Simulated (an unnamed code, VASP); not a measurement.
# One calculation of ZnS, two programs

```
Zn S
1.0
     0.00000    2.59433    2.59433
     2.59433    0.00000    2.59433
     2.59433    2.59433    0.00000
Zn S
1 1
Direct
  0.00000 0.00000 0.00000
  0.25000 0.25000 0.25000
```

Change from the starting cell: volume scaled by 0.94, LAPW.

Alike in both runs: task single point; functional LDA; k mesh 12 × 12 × 12; occupations fermi-dirac, width 0.05 eV; no spin polarisation.

|  | VASP | unnamed code |
| --- | --- | --- |
| version | VASP 6.6.1 | unnamed code |
| potentials or method | VASP PAW LDA potentials, release 64 (Zn, S), cutoff 500 eV | all-electron LAPW, scalar-relativistic |

VASP gave:

```
gap on the k mesh at the Fermi level (eV) : 2.45
pressure (GPa)                            : 6.4
```

Question: Which values does the unnamed code return?

Answer: gap on the k mesh at the Fermi level (eV): 2.41; pressure (GPa): 6.2.

LDA's correlation is that of Perdew and Zunger in VASP and of Perdew and Wang (1992) in the unnamed code. The unnamed code ran all-electron here, and VASP with PAW potentials.

Time and hardware:

|  | VASP | unnamed code |
| --- | --- | --- |
| wall time | not given | 28 s |
| run on | 1 core | 1 thread |
| processor | Intel Xeon 8259CL | Arm Neoverse V1 |
| launch command | `mpirun -np 1 vasp_std > vasp.out` | `dft run input.yaml --threads 1 --pin off --max-ram 2048MiB --backend cpu --events-out ev --progress --plain --runs-dir out` |

Each run was timed once on a host shared with other jobs, which can slow it. A run may also have computed things that aren't shown. The unnamed code was a development build. These times show the scale of the cost.
